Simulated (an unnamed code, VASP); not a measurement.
Two plane-wave programs on CS2

```
S C
1.0
     3.64579   -2.99431    0.00000
     3.64579    2.99431    0.00000
     0.00000    0.00000    9.85126
S C
4 2
Cartesian
  3.6458 1.9073 8.7368
  3.6458 1.0871 3.8111
  3.6458 -1.0871 6.0401
  3.6458 -1.9073 1.1145
  3.6458 0.0000 4.9256
  0.0000 0.0000 0.0000
```

Alike in both runs: task single point; functional PBE; k mesh 5 × 5 × 3; occupations fermi-dirac, width 0.05 eV; no spin polarisation.

|  | VASP | unnamed code |
| --- | --- | --- |
| version | VASP 6.6.1 | unnamed code |
| potentials or method | VASP PAW PBE potentials, release 64 (S, C) | unnamed-code PAW |
| plane-wave cutoff (eV) | 520 | 420 |
| valence electrons in the cell | 32 | 32 |

VASP gave:

```
gap on the k mesh at the Fermi level (eV)                     : 3.46
least direct gap on the mesh (eV)                             : 3.46
pressure (GPa)                                                : 0.0
traceless stress, the component that is largest in VASP (GPa) : 0.00
rms of the force components (eV/Å)                            : 0.001
```

What did the unnamed code give for the same quantities?

gap on the k mesh at the Fermi level (eV): 3.44; least direct gap on the mesh (eV): 3.44; pressure (GPa): 0.4; traceless stress, the component that is largest in VASP (GPa): -0.40; rms of the force components (eV/Å): 0.121.

Atom by atom the forces differ by 0.120 eV/Å (rms over components).

Noted on the unnamed code's run: odd divisions of the mesh miss points on the zone boundary, where band edges often lie, so the gap on the mesh can be too wide.

Cost of the runs:

- unnamed code: 3.7 s of wall time on 2 threads of an Arm Neoverse V1, started by `dft run input.yaml --threads 2 --pin off --max-ram 5632MiB --backend cpu --events-out ev --progress --plain --runs-dir out`.

Each run was timed once on a shared host, so it is rough. A time includes anything else that the run computed. The unnamed code was a development build. These times show the scale of the cost.
